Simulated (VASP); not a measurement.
Runs of VASP 6.6.1 on Br. The structure is that of space group Fd-3m (No. 227), or close to it. The cells are those of the table. 

```csv
task,cell,k mesh,gap on the mesh (eV),pressure (GPa)
single point,"a = 4.121 Å, angles 60.0°, 2 atoms",11 × 11 × 11,none,25.1
single point,"a = 4.322 Å, angles 60.0°, 2 atoms",11 × 11 × 11,none,12.4
relaxation of cell and atoms,"relaxed from a = 4.570 Å, angles 60.0°, 2 atoms",11 × 11 × 11,none,0.0
single point,"a = 3.898 Å, angles 60.0°, 2 atoms",14 × 14 × 14,none,(a)
```

Alike in all rows: level LDA; potentials or basis VASP PAW LDA potentials, release 64 (Br); no spin polarisation; cutoff (eV) 500; smearing fermi-dirac 0.08 eV.

Fill in the values left out.

(a) 48.7.

Caveats: the cell stands under pressure (at least some runs).

A k mesh can miss the band edges, and the runs leave out spin-orbit coupling on Br.

A gap of «none» marks levels without a gap at the run's occupations.

Wall time of the runs with 2 atoms in the input: LDA single point (3 runs), 20 to 21 s each; LDA cell relaxation, 1.8 min. They ran on one MPI rank of Intel Xeon 8481C. Launch command: `mpirun -np 1 vasp_std > vasp.out`. This isn't a like-for-like benchmark. The hosts were shared, so the times are rough.
